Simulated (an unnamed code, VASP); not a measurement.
# In in VASP and in the unnamed code

```
In
1.0
     3.25094    0.00000    0.00000
     0.00000    3.25094    0.00000
     0.00000    0.00000   45.21070
In
12
Cartesian
  0.0000 0.0000 9.0000
  1.6255 1.6255 11.4737
  0.0000 0.0000 13.9474
  1.6255 1.6255 16.4211
  0.0000 0.0000 18.8948
  1.6255 1.6255 21.3685
  0.0000 0.0000 23.8422
  1.6255 1.6255 26.3159
  0.0000 0.0000 28.7896
  1.6255 1.6255 31.2633
  0.0000 0.0000 33.7370
  1.6255 1.6255 36.2107
```

Alike in both runs: task single point; functional PBE; k mesh 13 × 13 × 1; occupations methfessel-paxton of order 1, width 0.05 eV; no spin polarisation.

|  | VASP | unnamed code |
| --- | --- | --- |
| version | VASP 6.6.1 | unnamed code |
| potentials or method | VASP PAW PBE potentials, release 64 (In_d) | scalar-relativistic, plane waves, PAW |
| plane-wave cutoff (eV) | 520 | 500 |
| valence electrons in the cell | 156 | 156 |

|  | VASP | unnamed code | unnamed code less VASP |
| --- | --- | --- | --- |
| rms of the force components (eV/Å) | 0.025 | 0.024 | -0.0004 |
| work function, face that differs most (eV) | 3.85 | 3.85 | 0.000 |

Atom by atom the forces differ by 0.001 eV/Å (rms over components).

Time and hardware:

|  | VASP | unnamed code |
| --- | --- | --- |
| wall time | not given | 62 s |
| run on | 1 core | 4 threads |
| processor | AMD EPYC 9R45 (Zen 5) | Intel Xeon at 2.5 GHz (Skylake/Cascade Lake) |
| launch command | `mpirun -np 1 vasp_std > vasp.out` | `dft run input.yaml --threads 4 --pin off --max-ram 12288MiB --backend cpu --events-out ev --progress --plain --runs-dir out` |

Each run was timed once on a host shared with other jobs, which can slow it. A time includes anything else that the run computed. The unnamed code was a development build. These times show the scale of the cost.
